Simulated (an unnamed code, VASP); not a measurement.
SnO in VASP and in the unnamed code

Contents of INCAR:

```
SYSTEM = SnO
PREC = Accurate ; ENCUT = 520
EDIFF = 1E-7 ; ISMEAR = 0
SIGMA = 0.05 ; LREAL = .FALSE.
LASPH = .TRUE. ; NELM = 100
ALGO = Normal ; ISIF = 2
LWAVE = .FALSE. ; LCHARG = .TRUE.
GGA = PS ; IVDW = 12
LELF = .TRUE. ; LVHAR = .TRUE.
NBANDS = 28
```

File KPOINTS:

```
regular mesh
0
G
  8 6 6
  0 0 0
```

File POSCAR:

```
SnO
1.0
    3.3550050000      0.0000000000      0.0000000000
    0.0000000000      5.6741040000      0.0000000000
    0.0000000000      0.0000000000      4.2219700000
Sn O
2 2
Direct
    0.0000000000      0.2319090000      0.5131440000
    0.5000000000      0.7680910000      0.0131440000
    0.0000000000      0.8912500000      0.7368570000
    0.5000000000      0.1087500000      0.2368570000
```

Input for the unnamed code:

```yaml
crystal:
  lattice:
    - [3.355005, 0.0, 0.0]
    - [0.0, 5.674104, 0.0]
    - [0.0, 0.0, 4.22197]
  atoms:
    - { symbol: Sn, position: [0.0, 0.231909, 0.513144] }
    - { symbol: Sn, position: [0.5, 0.768091, 0.013144] }
    - { symbol: O, position: [0.0, 0.89125, 0.736857] }
    - { symbol: O, position: [0.5, 0.10875, 0.236857] }
basis:
  ecutwfc: 420
kpoints:
  mp_grid: { grid: [8, 6, 6] }
hamiltonian:
  xc: pbesol
  dispersion: d3bj
scf:
  occupations: { method: gaussian, width: 0.05 }
output:
  forces: true
  stress: true
  eigenvalues: true
```

Alike in both runs: task single point; functional PBEsol; dispersion D3(BJ); k mesh 8 × 6 × 6; occupations gaussian, width 0.05 eV; no spin polarisation.

```csv
,VASP,unnamed code
version,VASP 6.6.1,unnamed code
potentials or method,"VASP PAW PBE potentials, release 64 (Sn_d, O)","scalar-relativistic, plane waves, PAW"
plane-wave cutoff (eV),520,420
valence electrons in the cell,40,40
```

```tsv
	VASP	unnamed code	unnamed code less VASP
gap on the k mesh at the Fermi level (eV)	1.33	1.34	+0.011
least direct gap on the mesh (eV)	1.97	1.98	+0.011
pressure (GPa)	-4.4	-4.6	-0.20
traceless stress, the component that is largest in VASP (GPa)	-0.67	-0.70	-0.031
rms of the force components (eV/Å)	0.154	0.186	+0.0315
```

VASP's potentials were made for PBE, not for PBEsol. Atom by atom the forces differ by 0.033 eV/Å (rms over components).

How long it took:

|  | VASP | unnamed code |
| --- | --- | --- |
| wall time | not given | 22 s |
| run on | 1 core | 1 thread |
| processor | Intel Xeon Platinum 8488C (Sapphire Rapids) | Intel Xeon at 2.5 GHz (Skylake/Cascade Lake) |
| launch command | `mpirun -np 1 vasp_std > vasp.out` | `dft run input.yaml --threads 1 --pin off --max-ram 2560MiB --backend cpu --events-out ev --progress --plain --runs-dir out` |

Each time is that of a single run on a shared host, so it is rough. A run may also have computed things that aren't shown. The unnamed code was a development build.
